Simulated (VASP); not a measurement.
Ta4O, 5 atoms in the cell. The structure is hexagonal, space group P-6m2 (No. 187). The conventional cell has a = 5.469 Å, b = 5.469 Å, c = 4.461 Å, α = 90.00°, β = 90.00°, γ = 120.00°. Within 3.5 Å of Ta (site symmetry mm2) lie 6 Ta at 2.65 to 2.82 Å and 2 O at 2.76 Å. Within 3.6 Å of Ta (site symmetry -6m2) lie 6 Ta at 2.71 Å and 3 O at 3.16 Å. O (site symmetry -6m2) has 9 Ta at 2.76 to 3.16 Å within 3.6 Å. The cell was generated, and may not be a known phase.

```yaml
Program: VASP 6.6.1
Task: relaxation of cell and atoms
Functional: PBE
Potentials_or_basis: VASP PAW PBE potentials, release 64 (Ta_pv, O)
Cutoff: 600 eV
k_mesh: 12 × 12 × 8
Occupations: gaussian, width 0.1 eV
Spin: no spin polarisation
Dipole_correction: no
Further_INCAR_settings: ALGO = Normal; EDIFF = 1e-07; IBRION = 2; EDIFFG = -0.01; NSW = 100; ISIF = 3
```

Potentials or basis: VASP PAW PBE potentials, release 64 (Ta_pv, O).

Launch:

```bash
$ cat potpaw_PBE.64/Ta_pv/POTCAR potpaw_PBE.64/O/POTCAR > POTCAR
$ mpirun -np 1 vasp_std > vasp.out
```

Hardware: 1 thread of Intel(R) Xeon(R) 6975P-C (Granite Rapids), with other jobs on the host.

Problem. How long does it take, and how much memory?

Solution. It took 8.7 min on 1 thread of Intel(R) Xeon(R) 6975P-C (Granite Rapids), on a shared host, peak memory 0.51 GiB. Counts: scf iterations 34, k points 95, ion steps 3.
